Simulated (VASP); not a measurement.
# Mg2As in VASP: a series of runs

Runs on Mg2As. Level: PBE. Tasks: single point.

Program: VASP 6.6.1. These are calculated values, not measurements. Logs are shortened: lines on timing, memory, paths and dates and some standing lists are left out, and cuts for length are marked.

### 1 The cell of the first run

The structure is orthorhombic, space group Cmcm (No. 63). The conventional cell has a = 4.222 Å, b = 17.250 Å, c = 4.586 Å, α = 90.00°, β = 90.00°, γ = 90.00°. Within 3.5 Å of As (site symmetry m2m) lie 6 Mg at 2.63 to 2.73 Å. Within 3.5 Å of Mg (site symmetry m2m) lie 2 As at 2.69 Å and 3 Mg at 3.22 to 3.41 Å. Within 3.5 Å of Mg (site symmetry m2m) lie 4 As at 2.63 to 2.73 Å and 5 Mg at 3.15 to 3.41 Å.

### 2 Single point, PBE

INCAR

```
PREC = Accurate
ENCUT = 520
EDIFF = 1E-7
ISMEAR = -1
SIGMA = 0.05
LREAL = F
LASPH = T
NELM = 60
ALGO = Fast
ISIF = 2
LWAVE = F
LCHARG = F
GGA = PE
NBANDS = 18
```

KPOINTS

```
Automatic mesh
0
Gamma
  7 7 6
```

POSCAR

```
Mg2As
1.0
    2.1111390000     -8.6247690000      0.0000000000
    2.1111390000      8.6247690000      0.0000000000
    0.0000000000      0.0000000000      4.5861830000
As Mg
2 4
Direct
    0.6622810000      0.3377190000      0.2500000000
    0.3377190000      0.6622810000      0.7500000000
    0.0655170000      0.9344830000      0.2500000000
    0.2630360000      0.7369640000      0.2500000000
    0.7369640000      0.2630360000      0.7500000000
    0.9344830000      0.0655170000      0.7500000000
```

Potentials or basis: VASP PAW PBE potentials, release 64 (As, Mg).

Run with:

```console
$ cat potpaw_PBE.64/As/POTCAR potpaw_PBE.64/Mg/POTCAR > POTCAR
$ mpirun -np 1 vasp_std > vasp.out
```

OUTCAR:

```text
PREC = Accurate
   ENCUT = 520
   EDIFF = 1E-7
   ISMEAR = -1
   LREAL = F
   LASPH = T
   NELM = 60
   ISIF = 2
   GGA = PE

 ion  position               nearest neighbor table
   1  0.662  0.338  0.250-   5 2.63   5 2.63   3 2.69   3 2.69   4 2.73   4 2.73
   2  0.338  0.662  0.750-   4 2.63   4 2.63   6 2.69   6 2.69   5 2.73   5 2.73
   3  0.066  0.934  0.250-   1 2.69   1 2.69   6 3.22   6 3.22   4 3.41
   4  0.263  0.737  0.250-   2 2.63   2 2.63   1 2.73   1 2.73   5 3.15   5 3.15   5 3.15   5 3.15
                             3 3.41
   5  0.737  0.263  0.750-   1 2.63   1 2.63   2 2.73   2 2.73   4 3.15   4 3.15   4 3.15   4 3.15
                             6 3.41
   6  0.934  0.066  0.750-   2 2.69   2 2.69   3 3.22   3 3.22   5 3.41

  LATTYP: Found a base centered orthorhombic cell.
 ALAT       =     4.2222780000
 B/A-ratio  =     4.0853629249
 C/A-ratio  =     1.0861868877

  Lattice vectors:

 A1 = (   2.1111390000,  -8.6247690000,   0.0000000000)
 A2 = (   2.1111390000,   8.6247690000,   0.0000000000)
 A3 = (   0.0000000000,   0.0000000000,   4.5861830000)

Analysis of symmetry for initial positions (statically):
=====================================================================
 Subroutine PRICEL returns:
 Original cell was already a primitive cell.

 Routine SETGRP: Setting up the symmetry group for a
 base centered orthorhombic supercell.

 Subroutine GETGRP returns: Found  8 space group operations
 (whereof  4 operations were pure point group operations)
 out of a pool of  8 trial point group operations.

The static configuration has the point symmetry C_2h.
 The point group associated with its full space group is D_2h.

Analysis of symmetry for dynamics (positions and initial velocities):
=====================================================================
 Subroutine PRICEL returns:
 Original cell was already a primitive cell.

 Routine SETGRP: Setting up the symmetry group for a
 base centered orthorhombic supercell.

 Subroutine GETGRP returns: Found  8 space group operations
 (whereof  4 operations were pure point group operations)
 out of a pool of  8 trial point group operations.

The dynamic configuration has the point symmetry C_2h.
 The point group associated with its full space group is D_2h.

 Subroutine INISYM returns: Found  8 space group operations
 (whereof  4 operations are pure point group operations),
 and found     1 'primitive' translations

----------------------------------------------------------------------------------------

                                     Primitive cell

  volume of cell :     167.0112

  direct lattice vectors                    reciprocal lattice vectors
     2.111139000 -8.624769000  0.000000000     0.236838976 -0.057972567  0.000000000
     2.111139000  8.624769000  0.000000000     0.236838976  0.057972567  0.000000000
     0.000000000  0.000000000  4.586183000     0.000000000  0.000000000  0.218046249

  length of vectors
     8.879388953  8.879388953  4.586183000     0.243830924  0.243830924  0.218046249

  position of ions in fractional coordinates (direct lattice)
     0.662281000  0.337719000  0.250000000
     0.337719000  0.662281000  0.750000000
     0.065517000  0.934483000  0.250000000
     0.263036000  0.736964000  0.250000000
     0.736964000  0.263036000  0.750000000
     0.934483000  0.065517000  0.750000000

  ion indices of the primitive-cell ions
   primitive index   ion index
                 1           1
                 2           2
                 3           3
                 4           4
                 5           5
                 6           6

----------------------------------------------------------------------------------------

 KPOINTS: Automatic mesh

Automatic generation of k-mesh.
 Grid dimensions read from file:
 generate k-points for:    7    7    6

 Generating k-lattice:

  Cartesian coordinates                     Fractional coordinates (reciprocal lattice)
     0.033834139 -0.008281795  0.000000000     0.142857143  0.000000000  0.000000000
     0.033834139  0.008281795  0.000000000     0.000000000  0.142857143  0.000000000
     0.000000000  0.000000000  0.036341041     0.000000000  0.000000000  0.166666667

  Length of vectors
     0.034832989  0.034832989  0.036341041

  Shift w.r.t. Gamma in fractional coordinates (k-lattice)
     0.000000000  0.000000000  0.000000000

 Subroutine IBZKPT returns following result:
 ===========================================

 Found     64 irreducible k-points:

 Following reciprocal coordinates:
            Coordinates               Weight
  0.000000  0.000000  0.000000      1.000000
  0.142857 -0.000000  0.000000      4.000000
  0.285714 -0.000000  0.000000      4.000000
  0.428571 -0.000000  0.000000      4.000000
  0.142857  0.142857  0.000000      2.000000
  0.285714  0.142857  0.000000      4.000000
[... 16 lines left out ...]
  0.428571  0.142857  0.166667      8.000000
 -0.428571  0.142857  0.166667      8.000000
 [... further k-points ...]
   k-points           NKPTS =     64   k-points in BZ     NKDIM =     64   number of bands    NBANDS=     18
   number of dos      NEDOS =    301   number of ions     NIONS =      6
   total plane-waves  NPLWV = 176400
   dimension x,y,z NGX =    70 NGY =   70 NGZ =   36
   dimension x,y,z NGXF=   140 NGYF=  140 NGZF=   72
   ions per type =               2   4
   NGX,Y,Z   is equivalent  to a cutoff of  13.11, 13.11, 13.05 a.u.
   NGXF,Y,Z  is equivalent  to a cutoff of  26.21, 26.21, 26.10 a.u.
 SYSTEM =  unknown system
   PREC   = accura    normal or accurate (medium, high low for compatibility)
   ISTART =      0    job   : 0-new  1-cont  2-samecut
   ICHARG =      2    charge: 1-file 2-atom 10-const
   ISPIN  =      1    spin polarized calculation?
   LNONCOLLINEAR =      F non collinear calculations
   LSORBIT =      F    spin-orbit coupling
   LASPH  =      T    aspherical Exc in radial PAW
   ENCUT  =  520.0 eV  38.22 Ry    6.18 a.u.  16.51 16.51  8.53*2*pi/ulx,y,z
   NELM   =     60;   NELMIN=  2; NELMDL= -5     # of ELM steps
   EDIFF  = 0.1E-06   stopping-criterion for ELM
   LREAL  =      F    real-space projection
   EDIFFG = 0.1E-05   stopping-criterion for IOM
   NSW    =      0    number of steps for IOM
   IBRION =     -1    ionic relax: 0-MD 1-quasi-New 2-CG
   NFREE  =      0    steps in history (QN), initial steepest desc. (CG)
   ISIF   =      2    stress and relaxation
   ISYM   =      2    0-nonsym 1-usesym 2-fastsym
   POTIM  = 0.5000    time-step for ionic-motion
   TEBEG  =    0.0;   TEEND  =   0.0 temperature during run
   PSTRESS=    0.0 pullay stress
   NELECT =      18.0000    total number of electrons
   NUPDOWN=      -1.0000    fix difference up-down
   EMIN   =  10.00;   EMAX   =-10.00  energy-range for DOS
   EFERMI =   0.00;   METHOD = LEGACY
   ISMEAR =    -1;   SIGMA  =   0.05  broadening in eV -4-tet -1-fermi 0-gaus
   EFERMI_NEDOS =   21; number of points for ismear=-14 and -15
   IALGO  =     68    algorithm
   IMIX   =      4    mixing-type and parameters
     AMIX     =   0.40;   BMIX     =  1.00
     AMIX_MAG =   1.60;   BMIX_MAG =  1.00
  volume/ion in A,a.u.               =      27.84       187.84
  Fermi-wavevector in a.u.,A,eV,Ry     =   0.779083  1.472254  8.258334  0.606970
  Thomas-Fermi vector in A             =   1.882113
   LORBIT       =      0    0 simple, 1 ext, 2 COOP (PROOUT), +10 PAW based schemes
   GGA     = PE    functional components
   LHFCALC =     F    Hartree Fock is set to
   AEXX    =    0.0000 exact exchange contribution
   IVDW    =     0    specifies the selected vdW correction
   LEPSILON=     F    determine dielectric tensor
   LRPA    =     F    only Hartree local field effects (RPA)
 non-spin polarized calculation
 RMM-DIIS sequential band-by-band and
  energy-cutoff  :      520.00
  volume of cell :      167.01
 maximum number of plane-waves:      4523
 NGX is ok and might be reduce to    70
   NGX = 33   NGY = 33   NGZ = 17

 number of electron      18.0000001 magnetization

 Free energy of the ion-electron system (eV)
  ---------------------------------------------------
  ext. energy  EPLUGINS =         0.00000000
  ---------------------------------------------------
  free energy    TOTEN  =       -17.43823304 eV

  energy without entropy =      -17.42761251  energy(sigma->0) =      -17.43292277

 E-fermi :   1.7293     XC(G=0):  -7.8679

 val. band max:        1.6418597265   @ k =  -0.4286   0.2857   0.5000
 cond. band min:       1.7408861233   @ k =  -0.4286   0.1429   0.5000
 fundamental gap:      0.0990263968
 Fermi energy:         1.7292530289

 k-point     1 :       0.0000    0.0000    0.0000
  band No.  band energies     occupation
      1      -9.2606      2.00000
      2      -8.5051      2.00000
      3      -2.6320      2.00000
      4      -0.5898      2.00000
      5      -0.3437      2.00000
      6      -0.0695      2.00000
[... 10 lines left out ...]
     17       6.7907      0.00000
     18       7.2699      0.00000

 k-point     2 :       0.1429   -0.0000    0.0000
  band No.  band energies     occupation
      1      -9.1653      2.00000
      2      -8.4625      2.00000
      3      -2.4709      2.00000
      4      -1.1901      2.00000
      5      -0.6384      2.00000
      6      -0.4787      2.00000
[... 10 lines left out ...]
     17       6.7228      0.00000
     18       7.0765      0.00000

 k-point     3 :       0.2857   -0.0000    0.0000
  band No.  band energies     occupation
      1      -8.9110      2.00000
      2      -8.3832      2.00000
      3      -2.2856      2.00000
      4      -2.0999      2.00000
      5      -1.5563      2.00000
      6      -0.1692      2.00000
[... 10 lines left out ...]
     17       6.5751      0.00000
     18       7.0027      0.00000

 k-point     4 :       0.4286   -0.0000    0.0000
  band No.  band energies     occupation
      1      -8.6013      2.00000
      2      -8.3974      2.00000
      3      -2.8182      2.00000
      4      -2.6317      2.00000
      5      -1.0337      2.00000
      6      -0.1776      2.00000
[... 10 lines left out ...]
     17       6.4885      0.00000
     18       6.5037      0.00000

 k-point     5 :       0.1429    0.1429    0.0000
  band No.  band energies     occupation
      1      -8.9133      2.00000
      2      -8.3801      2.00000
      3      -2.1860      2.00000
      4      -2.1492      2.00000
      5      -1.6833      2.00000
      6      -0.1724      2.00000
[... 10 lines left out ...]
     17       6.5431      0.00000
     18       7.1087      0.00000

 k-point     6 :       0.2857    0.1429    0.0000
  band No.  band energies     occupation
      1      -8.6045      2.00000
      2      -8.3939      2.00000
      3      -2.7461      2.00000
      4      -2.6805      2.00000
      5      -1.2099      2.00000
      6      -0.0438      2.00000
[... 307 lines left out ...]
 k-point    21 :       0.1429    0.1429    0.1667
  band No.  band energies     occupation
      1      -8.8369      2.00000
      2      -8.3644      2.00000
      3      -2.0933      2.00000
      4      -2.0769      2.00000
      5      -1.6037      2.00000
      6      -0.8757      2.00000
[... 10 lines left out ...]
     17       6.9045      0.00000
     18       7.2684      0.00000

 k-point    22 :       0.2857    0.1429    0.1667
  band No.  band energies     occupation
      1      -8.5454      2.00000
      2      -8.3588      2.00000
      3      -2.6651      2.00000
      4      -2.6126      2.00000
      5      -1.1140      2.00000
      6      -0.4013      2.00000
[... 10 lines left out ...]
     17       6.6022      0.00000
     18       7.1377      0.00000

 k-point    23 :       0.4286    0.1429    0.1667
  band No.  band energies     occupation
      1      -8.5388      2.00000
      2      -8.3659      2.00000
      3      -2.7774      2.00000
      4      -2.5380      2.00000
      5      -0.7719      2.00000
      6      -0.4982      2.00000
[... 10 lines left out ...]
     17       6.1864      0.00000
     18       6.9023      0.00000

 k-point    24 :      -0.4286    0.1429    0.1667
  band No.  band energies     occupation
      1      -8.8303      2.00000
      2      -8.3732      2.00000
      3      -2.2630      2.00000
      4      -2.0390      2.00000
      5      -1.2744      2.00000
      6      -0.8804      2.00000
[... 10 lines left out ...]
     17       6.6110      0.00000
     18       6.9474      0.00000

 [... further k-points ...]
[... 5 lines left out ...]
  --------------------------------------------------------------------------------------
  -------------------------------------------------------------------------------------
  Total       -0.0668260     -0.2690108     -0.0236834      0.0000000      0.0000000      0.0000000
  in kB       -0.6410768     -2.5806828     -0.2272008      0.0000000      0.0000000      0.0000000
  external PRESSURE =      -1.1496535 kB  Pullay stress =       0.0000000 kB

 VOLUME and BASIS-vectors are now :
 -----------------------------------------------------------------------------
  energy-cutoff  :      520.00
  volume of cell :      167.01
      direct lattice vectors                 reciprocal lattice vectors
     2.111139000 -8.624769000  0.000000000     0.236838976 -0.057972567  0.000000000
     2.111139000  8.624769000  0.000000000     0.236838976  0.057972567  0.000000000
     0.000000000  0.000000000  4.586183000     0.000000000  0.000000000  0.218046249

 POSITION                                       TOTAL-FORCE (eV/Angst)
 -----------------------------------------------------------------------------------
      2.11114     -2.79927      1.14655         0.000000      0.006466     -0.000000
      2.11114      2.79927      3.43964         0.000000     -0.006466      0.000000
      2.11114      7.49463      1.14655         0.000000     -0.027971      0.000000
      2.11114      4.08752      1.14655         0.000000      0.011017     -0.000000
      2.11114     -4.08752      3.43964         0.000000     -0.011017      0.000000
      2.11114     -7.49463      3.43964         0.000000      0.027971      0.000000
 -----------------------------------------------------------------------------------
    total drift:                                0.000000      0.000000      0.000000

  FREE ENERGIE OF THE ION-ELECTRON SYSTEM (eV)
  ---------------------------------------------------
  free  energy   TOTEN  =       -17.4382330363 eV

  energy  without entropy=      -17.4276125121  energy(sigma->0) =      -17.43292277
```

It took 5.7 min on 1 thread of Intel Xeon Platinum 8259CL at 2.50GHz (Skylake/Cascade Lake), shared host; peak memory 0.5 GiB.

Results:

| Item | Value |
| --- | --- |
| Free energy | -17.4382 eV |
| Pressure | -0.1 GPa |
| Largest force | 0.028 eV/Å |
| Band gap on the k mesh | zero (bands 9 and 10 overlap by 0.90 eV) |

Forces on the atoms (eV/Å):
```
As   0.000  0.006  0.000
As   0.000 -0.006  0.000
Mg   0.000 -0.028  0.000
Mg   0.000  0.011  0.000
Mg   0.000 -0.011  0.000
Mg   0.000  0.028  0.000
```

### 3 Single point, PBE (atoms moved at random)

INCAR

```
PREC     = Accurate       # precision mode
ENCUT    = 520            # plane-wave cutoff, eV
EDIFF    = 1E-7           # SCF threshold, eV
ISMEAR   = -1             # smearing method
SIGMA    = 0.05           # smearing width, eV
LREAL    = F              # projectors in reciprocal space
LASPH    = T              # aspherical terms in the spheres
NELM     = 60             # most SCF steps
ALGO     = Fast           # electronic algorithm
ISIF     = 2              # what is computed and relaxed
LWAVE    = F              # write WAVECAR
LCHARG   = T              # write CHGCAR
GGA      = PE             # functional
LELF     = T              # ELF
LVHAR    = T            
NBANDS   = 18             # bands
```

KPOINTS

```
regular mesh
0
Gamma
  7 7 6
```

POSCAR

```
Mg2As
1.0
    2.1111390000     -8.6247690000      0.0000000000
    2.1111390000      8.6247690000      0.0000000000
    0.0000000000      0.0000000000      4.5861830000
As Mg
2 4
Direct
    0.6468130000      0.3263940000      0.2422100000
    0.3341810000      0.6652700000      0.7522100000
    0.0603820000      0.9336210000      0.2518870000
    0.2568210000      0.7244720000      0.2539770000
    0.7397960000      0.2662420000      0.7577450000
    0.9306610000      0.0601580000      0.7608980000
```

Potentials or basis: VASP PAW PBE potentials, release 64 (As, Mg).

Run with:

```console
$ cat potpaw_PBE.64/As/POTCAR potpaw_PBE.64/Mg/POTCAR > POTCAR
$ mpirun -np 1 vasp_std > vasp.out
```

It took 14 min on 1 thread of Intel Xeon Platinum 8259CL at 2.50GHz (Skylake/Cascade Lake), shared host; peak memory 0.69 GiB.

The run converged. Its results:

```
Free energy            : -17.3814 eV
Pressure               : -0.1 GPa
Largest force          : 0.496 eV/Å
Band gap on the k mesh : zero (bands 9 and 10 overlap by 0.87 eV)
```

Forces on the atoms (eV/Å):
```
As   0.215 -0.166  0.354
As  -0.062 -0.490  0.046
Mg  -0.127 -0.221 -0.004
Mg   0.062  0.456 -0.032
Mg  -0.130  0.223 -0.343
Mg   0.043  0.198 -0.022
```

Stress tensor (GPa, compression positive):
```
-0.33 -0.18 -0.02
-0.18 -0.49  0.33
-0.02  0.33  0.57
```

Levels at points of the mesh, in eV from the Fermi level:
| k point | band 7 | band 8 | band 9 | band 10 | band 11 | band 12 |
| --- | --- | --- | --- | --- | --- | --- |
| (0.00, 0.00, 0.00) | -1.62 | -0.95 | -0.77 | 1.52 | 2.18 | 2.61 |
| (0.00, 0.00, 0.50) | -1.19 | -0.92 | 0.49 | 0.52 | 2.06 | 2.18 |

Caveat: the cell differs from its parent crystal (atoms moved at random).

The gap in the log of VASP goes by the Fermi energy; the results here count the filled bands.